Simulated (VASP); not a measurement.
# ZrC (Fm-3m) in VASP: further runs

ZrC is run at these levels: PBE, revpbe exchange, lda correlation; tasks: single point.

Everything below comes from runs of VASP 6.6.1. Logs are shortened: lines on timing, memory, paths and dates and some standing lists are left out, and cuts for length are marked.

## 1. The cell of the first run

The structure is cubic, space group Fm-3m (No. 225). Conventional cell: a = 4.730 Å, b = 4.730 Å, c = 4.730 Å, α = 90.00°, β = 90.00°, γ = 90.00°. Within 3.1 Å of Zr (site symmetry m-3m) lie 6 C at 2.37 Å. C (site symmetry m-3m) has 6 Zr at 2.37 Å within 3.1 Å.

## 2. Single point, PBE

Contents of POSCAR:

```
ZrC
1.0
    0.0000000000      2.3650000000      2.3650000000
    2.3650000000      0.0000000000      2.3650000000
    2.3650000000      2.3650000000      0.0000000000
Zr C
1 1
Direct
    0.5000000000      0.5000000000      0.5000000000
    0.0000000000      0.0000000000      0.0000000000
```

Contents of INCAR.step1:

```
PREC = Accurate ; ENCUT = 520
EDIFF = 1E-6 ; ISMEAR = -1
SIGMA = 0.05 ; LREAL = F
LASPH = T ; NELM = 120
ALGO = Normal ; ISIF = 2
LWAVE = F ; LCHARG = T
LMAXMIX = 4 ; GGA = PE
NBANDS = 15 ; GGA_COMPAT = F
NEDOS = 2001 ; LORBIT = 11
```

Contents of KPOINTS.step1:

```
regular mesh
0
Gamma
  10 10 10
```

Contents of INCAR.step2:

```
PREC = Accurate ; ENCUT = 520
EDIFF = 1E-6 ; ISMEAR = -5
SIGMA = 0.05 ; LREAL = F
LASPH = T ; NELM = 120
ALGO = Normal ; ISIF = 2
LWAVE = F ; LCHARG = F
LMAXMIX = 4 ; GGA = PE
LORBIT = 10 ; NBANDS = 15
NEDOS = 2001 ; ICHARG = 11
GGA_COMPAT = F
```

Contents of KPOINTS.step2:

```
regular mesh
0
Gamma
  15 15 15
```

Potentials or basis: VASP PAW PBE potentials, release 64 (Zr_sv, C).

Command:

```
cat potpaw_PBE.64/Zr_sv/POTCAR potpaw_PBE.64/C/POTCAR > POTCAR
cp INCAR.step1 INCAR
cp KPOINTS.step1 KPOINTS
mpirun -np 1 vasp_std > vasp.out
cp INCAR.step2 INCAR
cp KPOINTS.step2 KPOINTS
mpirun -np 1 vasp_std > vasp.out
```

OUTCAR:

```text
PREC = Accurate
   ENCUT = 520
   EDIFF = 1E-6
   ISMEAR = -5
   LREAL = F
   LASPH = T
   NELM = 120
   ISIF = 2
   GGA = PE
   LORBIT = 10
   ICHARG = 11

 ion  position               nearest neighbor table
   1  0.500  0.500  0.500-   2 2.37   2 2.37   2 2.37   2 2.37   2 2.37   2 2.37
   2  0.000  0.000  0.000-   1 2.37   1 2.37   1 2.37   1 2.37   1 2.37   1 2.37

  LATTYP: Found a face centered cubic cell.
 ALAT       =     4.7300000000

  Lattice vectors:

 A1 = (   0.0000000000,   2.3650000000,   2.3650000000)
 A2 = (   2.3650000000,   0.0000000000,   2.3650000000)
 A3 = (   2.3650000000,   2.3650000000,   0.0000000000)

Analysis of symmetry for initial positions (statically):
=====================================================================
 Subroutine PRICEL returns:
 Original cell was already a primitive cell.

 Routine SETGRP: Setting up the symmetry group for a
 face centered cubic supercell.

 Subroutine GETGRP returns: Found 48 space group operations
 (whereof 48 operations were pure point group operations)
 out of a pool of 48 trial point group operations.

The static configuration has the point symmetry O_h .

Analysis of symmetry for dynamics (positions and initial velocities):
=====================================================================
 Subroutine PRICEL returns:
 Original cell was already a primitive cell.

 Routine SETGRP: Setting up the symmetry group for a
 face centered cubic supercell.

 Subroutine GETGRP returns: Found 48 space group operations
 (whereof 48 operations were pure point group operations)
 out of a pool of 48 trial point group operations.

The dynamic configuration has the point symmetry O_h .

 Subroutine INISYM returns: Found 48 space group operations
 (whereof 48 operations are pure point group operations),
 and found     1 'primitive' translations

----------------------------------------------------------------------------------------

                                     Primitive cell

  volume of cell :      26.4560

  direct lattice vectors                    reciprocal lattice vectors
     0.000000000  2.365000000  2.365000000    -0.211416490  0.211416490  0.211416490
     2.365000000  0.000000000  2.365000000     0.211416490 -0.211416490  0.211416490
     2.365000000  2.365000000  0.000000000     0.211416490  0.211416490 -0.211416490

  length of vectors
     3.344615075  3.344615075  3.344615075     0.366184103  0.366184103  0.366184103

  position of ions in fractional coordinates (direct lattice)
     0.500000000  0.500000000  0.500000000
     0.000000000  0.000000000  0.000000000

  ion indices of the primitive-cell ions
   primitive index   ion index
                 1           1
                 2           2

----------------------------------------------------------------------------------------

 KPOINTS: regular mesh

Automatic generation of k-mesh.
 Grid dimensions read from file:
 generate k-points for:   15   15   15

 Generating k-lattice:

  Cartesian coordinates                     Fractional coordinates (reciprocal lattice)
    -0.014094433  0.014094433  0.014094433     0.066666667  0.000000000  0.000000000
     0.014094433 -0.014094433  0.014094433     0.000000000  0.066666667  0.000000000
     0.014094433  0.014094433 -0.014094433     0.000000000  0.000000000  0.066666667

  Length of vectors
     0.024412274  0.024412274  0.024412274

  Shift w.r.t. Gamma in fractional coordinates (k-lattice)
     0.000000000  0.000000000  0.000000000

 TETIRR: Found    484 inequivalent tetrahedra from    20250

 Subroutine IBZKPT returns following result:
 ===========================================

 Found    120 irreducible k-points:

 Following reciprocal coordinates:
            Coordinates               Weight
  0.000000  0.000000  0.000000      1.000000
  0.066667  0.000000  0.000000      8.000000
  0.133333  0.000000  0.000000      8.000000
  0.200000  0.000000  0.000000      8.000000
  0.266667  0.000000  0.000000      8.000000
  0.333333  0.000000  0.000000      8.000000
[... 16 lines left out ...]
  0.133333  0.133333  0.000000      6.000000
  0.200000  0.133333  0.000000     24.000000
 [... further k-points ...]
   k-points           NKPTS =    120   k-points in BZ     NKDIM =    120   number of bands    NBANDS=     15
   number of dos      NEDOS =   2001   number of ions     NIONS =      2
   total plane-waves  NPLWV =  21952
   dimension x,y,z NGX =    28 NGY =   28 NGZ =   28
   dimension x,y,z NGXF=    56 NGYF=   56 NGZF=   56
   ions per type =               1   1
   NGX,Y,Z   is equivalent  to a cutoff of  13.92, 13.92, 13.92 a.u.
   NGXF,Y,Z  is equivalent  to a cutoff of  27.84, 27.84, 27.84 a.u.
 SYSTEM =  unknown system
   PREC   = accura    normal or accurate (medium, high low for compatibility)
   ISTART =      0    job   : 0-new  1-cont  2-samecut
   ICHARG =     11    charge: 1-file 2-atom 10-const
   ISPIN  =      1    spin polarized calculation?
   LNONCOLLINEAR =      F non collinear calculations
   LSORBIT =      F    spin-orbit coupling
   LASPH  =      T    aspherical Exc in radial PAW
   ENCUT  =  520.0 eV  38.22 Ry    6.18 a.u.   6.22  6.22  6.22*2*pi/ulx,y,z
   NELM   =    120;   NELMIN=  2; NELMDL=  0     # of ELM steps
   EDIFF  = 0.1E-05   stopping-criterion for ELM
   LREAL  =      F    real-space projection
   EDIFFG = 0.1E-04   stopping-criterion for IOM
   NSW    =      0    number of steps for IOM
   IBRION =     -1    ionic relax: 0-MD 1-quasi-New 2-CG
   NFREE  =      0    steps in history (QN), initial steepest desc. (CG)
   ISIF   =      2    stress and relaxation
   ISYM   =      2    0-nonsym 1-usesym 2-fastsym
   POTIM  = 0.5000    time-step for ionic-motion
   TEBEG  =    0.0;   TEEND  =   0.0 temperature during run
   PSTRESS=    0.0 pullay stress
   NELECT =      16.0000    total number of electrons
   NUPDOWN=      -1.0000    fix difference up-down
   EMIN   =  10.00;   EMAX   =-10.00  energy-range for DOS
   EFERMI =   0.00;   METHOD = LEGACY
   ISMEAR =    -5;   SIGMA  =   0.05  broadening in eV -4-tet -1-fermi 0-gaus
   EFERMI_NEDOS =   21; number of points for ismear=-14 and -15
   IALGO  =     38    algorithm
   IMIX   =      4    mixing-type and parameters
     AMIX     =   0.40;   BMIX     =  1.00
     AMIX_MAG =   1.60;   BMIX_MAG =  1.00
  volume/ion in A,a.u.               =      13.23        89.27
  Fermi-wavevector in a.u.,A,eV,Ry     =   1.384439  2.616209 26.077880  1.916670
  Thomas-Fermi vector in A             =   2.508943
   LORBIT       =     10    0 simple, 1 ext, 2 COOP (PROOUT), +10 PAW based schemes
   GGA     = PE    functional components
   LHFCALC =     F    Hartree Fock is set to
   AEXX    =    0.0000 exact exchange contribution
   IVDW    =     0    specifies the selected vdW correction
   LEPSILON=     F    determine dielectric tensor
   LRPA    =     F    only Hartree local field effects (RPA)
 non-spin polarized calculation
 Fermi weights with tetrahedron method with Bloechl corrections
  energy-cutoff  :      520.00
  volume of cell :       26.46
 maximum number of plane-waves:       728
 NGX is ok and might be reduce to    28

 number of electron      16.0000000 magnetization

 Free energy of the ion-electron system (eV)
  ---------------------------------------------------
  ext. energy  EPLUGINS =         0.00000000
  ---------------------------------------------------
  free energy    TOTEN  =       -19.45894185 eV

  energy without entropy =      -19.45894185  energy(sigma->0) =      -19.45894185

 E-fermi :   9.4314     XC(G=0): -12.0406

 val. band max:        9.5361962475   @ k =   0.0667   0.0000   0.0000
 cond. band min:       9.2574875623   @ k =   0.2000   0.2000   0.0000
 fundamental gap:     -0.2787086852
 Fermi energy:         9.4314494003

 k-point     1 :       0.0000    0.0000    0.0000
  band No.  band energies     occupation
      1     -38.7806      2.00000
      2     -16.5029      2.00000
      3     -16.5029      2.00000
      4     -16.5029      2.00000
      5      -1.8420      2.00000
      6      10.3276     -0.59666
      7      10.3276      0.00000
      8      10.3276      0.00000
      9      10.4846      0.00000
     10      10.4846      0.00000
     11      10.4846      0.00000
     12      12.1554      0.00000
     13      12.1554      0.00000
     14      16.4926      0.00000
     15      19.8263      0.00000

 k-point     2 :       0.0667    0.0000    0.0000
  band No.  band energies     occupation
      1     -38.7766      2.00000
      2     -16.5398      2.00000
      3     -16.5061      2.00000
      4     -16.5061      2.00000
      5      -1.7438      2.00000
      6       9.5362      1.28377
      7       9.7437      0.26445
      8       9.7437      0.05411
      9      10.7094      0.00000
     10      10.7094      0.00000
     11      11.0443      0.00000
     12      12.7191      0.00000
     13      12.7191      0.00000
     14      16.7146      0.00000
     15      20.0970      0.00000
[... 365 lines left out ...]
      3     -16.5472      2.00000
      4     -16.5472      2.00000
      5      -1.3658      2.00000
      6       7.7685      2.00000
      7       9.3050      1.96119
      8       9.3050      1.96309
      9       9.8380     -0.00135
     10      12.2386      0.00000
     11      12.2386      0.00000
     12      12.3806      0.00000
     13      14.4428      0.00000
     14      17.8472      0.00000
     15      21.1682      0.00000

 k-point    24 :       0.2000    0.1333    0.0000
  band No.  band energies     occupation
      1     -38.7479      2.00000
      2     -16.7282      2.00000
      3     -16.5687      2.00000
      4     -16.5601      2.00000
      5      -1.0840      2.00000
      6       7.1027      2.00000
      7       8.7222      2.00000
      8       8.9653      2.00000
      9       9.9748     -0.01244
     10      12.2878      0.00000
     11      12.6881      0.00000
     12      13.2950      0.00000
     13      15.1305      0.00000
     14      18.5831      0.00000
     15      21.9242      0.00000

 [... further k-points ...]

------------------------ aborting loop because EDIFF is reached ----------------------------------------

  FORCE on cell =-STRESS in cart. coord.  units (eV):
  Direction    XX          YY          ZZ          XY          YZ          ZX
  --------------------------------------------------------------------------------------
  -------------------------------------------------------------------------------------
  Total       -0.4474449     -0.4474449     -0.4474449      0.0000000      0.0000000      0.0000000
  in kB      -27.0973442    -27.0973442    -27.0973442      0.0000000      0.0000000      0.0000000
  external PRESSURE =     -27.0973442 kB  Pullay stress =       0.0000000 kB

 VOLUME and BASIS-vectors are now :
 -----------------------------------------------------------------------------
  energy-cutoff  :      520.00
  volume of cell :       26.46
      direct lattice vectors                 reciprocal lattice vectors
     0.000000000  2.365000000  2.365000000    -0.211416490  0.211416490  0.211416490
     2.365000000  0.000000000  2.365000000     0.211416490 -0.211416490  0.211416490
     2.365000000  2.365000000  0.000000000     0.211416490  0.211416490 -0.211416490

 POSITION                                       TOTAL-FORCE (eV/Angst)
 -----------------------------------------------------------------------------------
      2.36500      2.36500      2.36500         0.000000     -0.000000     -0.000000
      0.00000      0.00000      0.00000        -0.000000      0.000000      0.000000
 -----------------------------------------------------------------------------------
    total drift:                                0.000000      0.000000      0.000000

  FREE ENERGIE OF THE ION-ELECTRON SYSTEM (eV)
  ---------------------------------------------------
  free  energy   TOTEN  =       -19.4589418466 eV

  energy  without entropy=      -19.4589418466  energy(sigma->0) =      -19.45894185

 total charge

# of ion       s       p       d       tot
------------------------------------------
    1        2.172   6.038   1.601   9.810
    2        0.884   1.465   0.000   2.349
--------------------------------------------------
tot          3.055   7.503   1.601  12.159
```

It took 93 s on 1 thread of Intel Xeon 8259CL, shared host; peak memory 0.18 GiB.

What came out:

```yaml
Valence_electrons_inside_the_program's_atomic_spheres: Zr 9.81; C 2.35
```

Levels at points of the mesh, in eV from the Fermi level:
| k point | band 6 | band 7 | band 8 | band 9 | band 10 | band 11 |
| --- | --- | --- | --- | --- | --- | --- |
| (0.00, 0.00, 0.00) | 0.90 | 0.90 | 0.90 | 1.05 | 1.05 | 1.05 |

## 3. Single point, revpbe exchange, lda correlation, collinear spin (12.70 Å³/atom)

This run uses another cell than the first one, of 12.70 Å³/atom.

Contents of POSCAR:

```
ZrC
1.0
    3.2994120328      0.0000000000      0.0000000000
    1.6497060164      2.8573746380      0.0000000000
    1.6497060164      0.9524582127      2.6939586439
Zr C
1 1
Direct
    0.5000000000      0.5000000000      0.5000000000
    0.0000000000      0.0000000000      0.0000000000
```

Contents of INCAR.step1:

```
PREC = Accurate
ENCUT = 520
EDIFF = 1E-6
ISMEAR = -1
SIGMA = 0.1
LREAL = False
LASPH = True
NELM = 200
ALGO = Normal
ISIF = 2
LWAVE = False
LCHARG = True
ISPIN = 2
MAGMOM = 0.5 0
LMAXMIX = 4
GGA = LIBXC
LIBXC1 = GGA_X_PBE_R
LIBXC2 = LDA_C_PW
NBANDS = 19
GGA_COMPAT = False
NEDOS = 2001
LORBIT = 11
```

KPOINTS.step1 is that of step 2.

Contents of INCAR.step2:

```
PREC = Accurate
ENCUT = 520
EDIFF = 1E-6
ISMEAR = -5
SIGMA = 0.1
LREAL = False
LASPH = True
NELM = 200
ALGO = Normal
ISIF = 2
LWAVE = False
LCHARG = False
ISPIN = 2
MAGMOM = 0.5 0
LORBIT = 11
LMAXMIX = 4
GGA = LIBXC
LIBXC1 = GGA_X_PBE_R
LIBXC2 = LDA_C_PW
NBANDS = 19
NEDOS = 2001
ICHARG = 11
GGA_COMPAT = False
```

KPOINTS.step2 is that of step 2.

Potentials or basis: VASP PAW PBE potentials, release 64 (Zr_sv, C).

Command:

```
cat potpaw_PBE.64/Zr_sv/POTCAR potpaw_PBE.64/C/POTCAR > POTCAR
cp INCAR.step1 INCAR
cp KPOINTS.step1 KPOINTS
mpirun -np 1 vasp_std > vasp.out
cp INCAR.step2 INCAR
cp KPOINTS.step2 KPOINTS
mpirun -np 1 vasp_std > vasp.out
```

OUTCAR:

```text
PREC = Accurate
   ENCUT = 520
   EDIFF = 1E-6
   ISMEAR = -5
   LREAL = False
   LASPH = True
   NELM = 200
   ISIF = 2
   ISPIN = 2
   LORBIT = 11
   GGA = LIBXC
   ICHARG = 11

 ion  position               nearest neighbor table
   1  0.500  0.500  0.500-   2 2.33   2 2.33   2 2.33   2 2.33   2 2.33   2 2.33
   2  0.000  0.000  0.000-   1 2.33   1 2.33   1 2.33   1 2.33   1 2.33   1 2.33

  LATTYP: Found a face centered cubic cell.
 ALAT       =     4.6660732447

  Lattice vectors:

[... 1273 lines left out ...]
  external PRESSURE =     196.9955271 kB  Pullay stress =       0.0000000 kB

 VOLUME and BASIS-vectors are now :
 -----------------------------------------------------------------------------
  energy-cutoff  :      520.00
  volume of cell :       25.40
      direct lattice vectors                 reciprocal lattice vectors
     3.299412033  0.000000000  0.000000000     0.303084304 -0.174985805 -0.123733649
     1.649706016  2.857374638  0.000000000     0.000000000  0.349971609 -0.123733649
     1.649706016  0.952458213  2.693958644     0.000000000  0.000000000  0.371200947

 POSITION                                       TOTAL-FORCE (eV/Angst)
 -----------------------------------------------------------------------------------
      3.29941      1.90492      1.34698        -0.000000      0.000000      0.000000
      0.00000      0.00000      0.00000         0.000000     -0.000000      0.000000
 -----------------------------------------------------------------------------------
    total drift:                                0.000000      0.000000      0.000000

  FREE ENERGIE OF THE ION-ELECTRON SYSTEM (eV)
  ---------------------------------------------------
  free  energy   TOTEN  =       -16.2820022465 eV

  energy  without entropy=      -16.2820022465  energy(sigma->0) =      -16.28200225

 total charge

# of ion       s       p       d       tot
------------------------------------------
    1        2.176   6.052   1.656   9.884
    2        0.904   1.534   0.000   2.438
--------------------------------------------------
tot          3.080   7.586   1.656  12.322

 magnetization (x)

# of ion       s       p       d       tot
------------------------------------------
    1       -0.000  -0.000  -0.000  -0.000
    2        0.000   0.000   0.000   0.000
--------------------------------------------------
tot         -0.000   0.000  -0.000  -0.000
```

OUTCAR.step1:

```text
PREC = Accurate
   ENCUT = 520
   EDIFF = 1E-6
   ISMEAR = -1
   LREAL = False
   LASPH = True
   NELM = 200
   ISIF = 2
[... 1307 lines left out ...]

  energy  without entropy=      -16.2746597328  energy(sigma->0) =      -16.27990373

 total charge

# of ion       s       p       d       tot
------------------------------------------
    1        2.176   6.052   1.657   9.885
    2        0.904   1.533   0.000   2.437
--------------------------------------------------
tot          3.080   7.585   1.657  12.322

 magnetization (x)

# of ion       s       p       d       tot
------------------------------------------
    1       -0.000  -0.000  -0.000  -0.000
    2        0.000   0.000   0.000   0.000
--------------------------------------------------
tot          0.000   0.000  -0.000   0.000
```

Run time: 2.6 min. Hardware: 1 thread of Intel Xeon Platinum 8259CL at 2.50GHz (Skylake/Cascade Lake), shared host; peak memory 0.23 GiB.

Results:

* Net moment: 0.00 μB per cell
* Valence electrons inside the program's atomic spheres: Zr 9.88; C 2.44

Caveat: the PAW data sets were made with another functional, which shifts forces and pressure a little.
